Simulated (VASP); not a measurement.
# AlSi16O32 (a cell with a defect) in VASP: further runs, part 2 of 2

VASP 6.6.1. The steps go on from the part before.

## (3) Single point, PBE, collinear spin

Contents of INCAR:

```
PREC = Accurate
ENCUT = 520
EDIFF = 1E-6
ISMEAR = 0
SIGMA = 0.01
LREAL = Auto
LASPH = True
NELM = 200
ALGO = Normal
ISIF = 2
LWAVE = False
LCHARG = True
ISPIN = 2
MAGMOM = 0 0 0 0 0 0 0 0 0 0 0 0 0 0 0 0 0.01 0.11 0 0.03 0 0 0.03 0.06 0.05 0.12 0 0.02 0.04 0.06 0.03 0.09 0 0.03 0 0.04 0.03 0.02 0 0.01 0.01 0.03 0.04 0.13 0 0.03 0 0.06 0.16
LORBIT = 11
NUPDOWN = 2.0
GGA = PE
LELF = True
LVHAR = True
NBANDS = 164
NELECT = 256.0
GGA_COMPAT = False
```

Contents of KPOINTS:

```
Automatic mesh
0
Gamma
  1 1 1
```

Contents of POSCAR:

```
AlSi16O32
1.0
   -5.0813926900      5.0813926900      7.0944098900
    5.0813926900     -5.0813926900      7.0944098900
    5.0813926900      5.0813926900     -7.0944098900
Si O Al
16 32 1
Direct
    0.1006289862      0.1135833451      0.7173181909
    0.1512649842      0.6192376931      0.2690378078
    0.5488082181      0.0920341825      0.1732901534
    0.6430656228      0.6240477082      0.7367331362
    0.4751014275      0.2599086091     -0.0333196090
    0.5280800714      0.7729196070      0.5161258355
    0.9278890782      0.2462336846      0.4831455250
    1.0165247147      0.7661209808      0.0451925049
    0.0384654492      0.2494279143      0.0211433904
    0.0238452688      0.7414181329      0.5159301953
    0.5137954319      0.2500731976      0.5058650958
    0.4832295207      0.7166609371     -0.0421279664
    0.1332145761      0.1447693283      0.2985506497
    0.1118157693      0.6181612897      0.7671640584
    0.6577512762      0.1420427272      0.7685757733
    0.6374743850      0.6327868625      0.2502466514
    0.0979776046      0.1453787746      0.8891088039
    0.0950604926      0.6333352639      0.4004591658
    0.4893116816      0.1761696265      0.3096622607
    0.5345623801      0.6816811798      0.8189405566
   -0.0293788795      0.4406475007      0.6134567928
    0.1001169943      0.9577901315      0.2176919788
    0.5358537828      0.4447313951      0.1408838925
    0.6218268801      0.9553890307      0.7063605889
    0.2823512197      0.2273489867      0.7932902266
    0.3347975504      0.7462540209      0.4012746739
    0.7490743147      0.1552267448      0.2925393059
    0.8318980676      0.7365215833      0.8950442477
    0.3301309854      0.2498774716      0.4729450378
    0.2892067104      0.5784138286      0.8158958474
    0.8512467502      0.2339105956      0.9005954712
    0.8281199021      0.6631926357      0.3801708696
    0.0601138088      0.1853974471      0.1488188983
    0.0932554221      0.7293428656      0.6912693309
    0.5751607535      0.1400368891      0.5821010488
    0.6011043381      0.6774711433      0.1043126230
    0.1521963481      0.4376632258      0.1541592011
    0.0818035194      0.9276991759      0.5858022148
    0.6294850433      0.4368761618      0.6616573892
    0.4761176432      0.8961993981      0.0595670376
    0.0850371850      0.2363095198      0.4565124179
    0.1208143699      0.7174078395      0.9563786174
    0.5800383155      0.2363727215      0.8820798730
    0.5865853154      0.7537596869      0.3846532011
    0.4693504845      0.1345754978      0.0198472163
    0.5685006046      0.6408273735      0.5635322751
    0.9643370039      0.1683912607      0.6000848237
    1.0257177286      0.6617978751      0.1290435415
    0.3061280865      0.3516121739      0.6884059336
```

Potentials or basis: VASP PAW PBE potentials, release 64 (Si, O, Al).

Run with:

```console
cat potpaw_PBE.64/Si/POTCAR potpaw_PBE.64/O/POTCAR potpaw_PBE.64/Al/POTCAR > POTCAR
mpirun -np 1 vasp_gam > vasp.out
```

OUTCAR:

```text
PREC = Accurate
   ENCUT = 520
   EDIFF = 1E-6
   ISMEAR = 0
   LREAL = Auto
   LASPH = True
   NELM = 200
   ISIF = 2
   ISPIN = 2
   LORBIT = 11
   NUPDOWN = 2.0
   GGA = PE
   NELECT = 256.0

 ion  position               nearest neighbor table
   1  0.101  0.114  0.717-  38 1.61  17 1.62  47 1.63  25 1.72   9 3.08   7 3.09   5 3.10  10 3.11

   2  0.151  0.619  0.269-  37 1.62  48 1.62  18 1.63  26 1.63   9 3.06   8 3.08  10 3.09   6 3.13

   3  0.549  0.092  0.173-  19 1.63  40 1.63  45 1.63  27 1.66   5 3.13  11 3.14  12 3.15
   4  0.643  0.624  0.737-  28 1.62  39 1.63  46 1.63  20 1.63   6 3.06  11 3.09   8 3.14
   5  0.475  0.260  0.967-  45 1.61  43 1.62  23 1.62  25 1.74  49 3.09   1 3.10  16 3.10   3 3.13
[... 35 lines left out ...]
  36  0.601  0.677  0.104-  12 1.62  16 1.62
  37  0.152  0.438  0.154-   2 1.62   9 1.62
  38  0.082  0.928  0.586-   1 1.61  10 1.62
  39  0.629  0.437  0.662-  11 1.61   4 1.63
  40  0.476  0.896  0.060-  12 1.61   3 1.63
  41  0.085  0.236  0.457-  13 1.72   7 1.73  49 1.98
  42  0.121  0.717  0.956-  14 1.61   8 1.63
  43  0.580  0.236  0.882-   5 1.62  15 1.63
  44  0.587  0.754  0.385-  16 1.63   6 1.63
  45  0.469  0.135  0.020-   5 1.61   3 1.63
  46  0.569  0.641  0.564-   6 1.62   4 1.63
  47  0.964  0.168  0.600-   7 1.63   1 1.63
  48  0.026  0.662  0.129-   2 1.62   8 1.63
  49  0.306  0.352  0.688-  41 1.98  29 2.04  30 2.06  25 2.08  13 2.81  12 3.05   5 3.09   7 3.15

  LATTYP: Found a body centered tetragonal cell.
 ALAT       =    10.1627853800
 C/A-ratio  =     1.3961546219

  Lattice vectors:

 A1 = (  -5.0813926900,   5.0813926900,   7.0944098900)
 A2 = (   5.0813926900,  -5.0813926900,   7.0944098900)
 A3 = (   5.0813926900,   5.0813926900,  -7.0944098900)

Analysis of symmetry for initial positions (statically):
=====================================================================
 Subroutine PRICEL returns:
 Original cell was already a primitive cell.
[... 270 lines left out ...]
      5     -18.9886      1.00000
      6     -18.7921      1.00000
[... 132 lines left out ...]
    139       8.3855      0.00000
    140       8.4605      0.00000
 Fermi energy:        -0.1558700062

 spin component 2

 k-point     1 :       0.0000    0.0000    0.0000
  band No.  band energies     occupation
      1     -19.8231      1.00000
      2     -19.3005      1.00000
      3     -19.1137      1.00000
      4     -19.0803      1.00000
      5     -18.9287      1.00000
      6     -18.7063      1.00000
[... 132 lines left out ...]
    139       8.4205      0.00000
    140       8.4865      0.00000
 [bands above 140 left out]

------------------------ aborting loop because EDIFF is reached ----------------------------------------

  FORCE on cell =-STRESS in cart. coord.  units (eV):
  Direction    XX          YY          ZZ          XY          YZ          ZX
  --------------------------------------------------------------------------------------
  -------------------------------------------------------------------------------------
  Total      -23.6405427    -27.0631580    -23.1271050      1.3014179     -2.1448114      0.8740715
  in kB      -51.6923455    -59.1762269    -50.5696641      2.8456767     -4.6898386      1.9112423
  external PRESSURE =     -53.8127455 kB  Pullay stress =       0.0000000 kB

 VOLUME and BASIS-vectors are now :
 -----------------------------------------------------------------------------
  energy-cutoff  :      520.00
  volume of cell :      732.73
      direct lattice vectors                 reciprocal lattice vectors
    -5.081392690  5.081392690  7.094409890     0.000000000  0.098398221  0.070478025
     5.081392690 -5.081392690  7.094409890     0.098398221  0.000000000  0.070478025
     5.081392690  5.081392690 -7.094409890     0.098398221  0.098398221  0.000000000

 POSITION                                       TOTAL-FORCE (eV/Angst)
 -----------------------------------------------------------------------------------
      3.71080      3.57915     -3.56924        -0.024099      0.010280      0.018806
      3.74504     -1.01087      3.55760        -0.003672     -0.001177      0.008123
     -1.44049      3.20160      3.31701        -0.019809     -0.029114     -0.010822
      3.64699      3.84027      3.76273         0.014086     -0.008445      0.012093
      3.81860      6.00556     -1.64356        -0.005705     -0.029944     -0.007113
      3.86676      1.37851      5.56822         0.002818     -0.020506      0.017896
[... 41 lines left out ...]
      3.88789     -2.57645      3.96203         0.006333      0.007995      0.006825
      3.72918      3.26694     -0.21755         0.010783      0.002929      0.002657
 -----------------------------------------------------------------------------------
    total drift:                               -0.005083     -0.017807      0.013793

  FREE ENERGIE OF THE ION-ELECTRON SYSTEM (eV)
  ---------------------------------------------------
  free  energy   TOTEN  =      -387.1425661845 eV

  energy  without entropy=     -387.1425661845  energy(sigma->0) =     -387.14256618

 total charge

# of ion       s       p       d       tot
------------------------------------------
    1        0.633   0.946   0.000   1.579
    2        0.636   0.971   0.000   1.608
    3        0.618   0.934   0.000   1.552
    4        0.631   0.965   0.000   1.596
    5        0.629   0.946   0.000   1.575
    6        0.636   0.967   0.000   1.603
[... 41 lines left out ...]
   48        1.550   3.661   0.000   5.211
   49        0.406   0.244   0.000   0.650
--------------------------------------------------
tot         60.008 132.814   0.000 192.822

 magnetization (x)

# of ion       s       p       d       tot
------------------------------------------
    1        0.004   0.003   0.000   0.007
    2       -0.002  -0.003   0.000  -0.005
    3        0.002  -0.000   0.000   0.002
    4       -0.000  -0.001   0.000  -0.001
    5        0.000  -0.001   0.000  -0.001
    6       -0.001  -0.004   0.000  -0.006
[... 41 lines left out ...]
   48        0.001   0.056   0.000   0.058
   49        0.187   0.046   0.000   0.233
--------------------------------------------------
tot          0.280   1.038   0.000   1.318
```

stdout:

```text
POSCAR found type information on POSCAR SiO Al
 POSCAR found :  3 types and      49 ions
 scaLAPACK will be used
 LDA part: xc-table for (Slater+PW92), standard interpolation
 POSCAR, INCAR and KPOINTS ok, starting setup
 FFT: planning ... GRIDC
 FFT: planning ... GRID_SOFT
 FFT: planning ... GRID
 WAVECAR not read
 entering main loop
 the old and the new charge density differ
 old charge density:   259.00000 new  256.00000
    0.558E+01
```

Wall time 12 min (1 thread of Oxide Virtual Turin-like, shared host); peak memory 1.3 GiB.

Results:

| Item | Value |
| --- | --- |
| Free energy | -387.1426 eV |
| Largest force | 0.043 eV/Å |
| Net moment | 2.00 μB per cell |
| Site moments | Si +0.01, -0.01, +0.00, -0.00 (each value once); O +0.01, +0.11, +0.00, +0.03, +0.06, +0.05, +0.12, +0.02, +0.04, +0.09, +0.13 (each value once); Al +0.23 μB |
| Valence electrons inside the program's atomic spheres | Si 1.58, 1.61, 1.55, 1.60, 1.57, 1.56, 1.59 (each value once); O 5.22, 5.19, 5.23, 5.24, 5.20, 5.15, 5.21, 5.18 (each value once); Al 0.65 |

Forces on the atoms (eV/Å):
```
Si  -0.024  0.010  0.019
Si  -0.004 -0.001  0.008
Si  -0.020 -0.029 -0.011
Si   0.014 -0.008  0.012
Si  -0.006 -0.030 -0.007
Si   0.003 -0.021  0.018
Si  -0.005 -0.012  0.001
Si   0.009  0.013  0.015
Si   0.000  0.025 -0.010
Si  -0.008  0.008 -0.008
Si  -0.028 -0.005 -0.009
Si   0.010 -0.012  0.002
Si   0.035  0.003 -0.024
Si   0.018  0.009  0.012
Si   0.029  0.005  0.004
Si   0.005  0.022  0.012
O    0.015 -0.009  0.004
O    0.004  0.000  0.009
O    0.001  0.010 -0.003
O   -0.024  0.010  0.005
O   -0.003  0.016  0.016
O   -0.023 -0.018 -0.003
O    0.005 -0.003  0.016
O   -0.004 -0.008  0.006
O    0.010  0.006 -0.004
O   -0.010  0.014 -0.013
O    0.003 -0.018 -0.015
O   -0.006  0.006 -0.014
O   -0.001  0.014  0.008
O   -0.012  0.005 -0.012
O   -0.006  0.007 -0.017
O    0.001 -0.009  0.013
O   -0.012 -0.020  0.026
O   -0.007 -0.015 -0.006
O    0.010  0.000  0.000
O    0.003 -0.008 -0.019
O    0.006 -0.005 -0.012
O    0.000 -0.004 -0.019
O    0.016 -0.013  0.004
O    0.000  0.008  0.006
O   -0.002  0.002  0.001
O    0.004  0.003 -0.018
O   -0.019  0.001  0.002
O    0.000  0.002 -0.015
O    0.006  0.020  0.001
O    0.003  0.010  0.000
O   -0.005  0.006  0.012
O    0.006  0.008  0.007
Al   0.011  0.003  0.003
```

Caveat: the k points lie up to 0.76 Å⁻¹ apart; the cell carries a net charge on a neutralising background, which shifts energy and pressure; the cell is charged against a uniform background, so pressure and absolute levels hang on convention; the total moment is fixed, so each spin has its own Fermi level and the state may be an excited one.
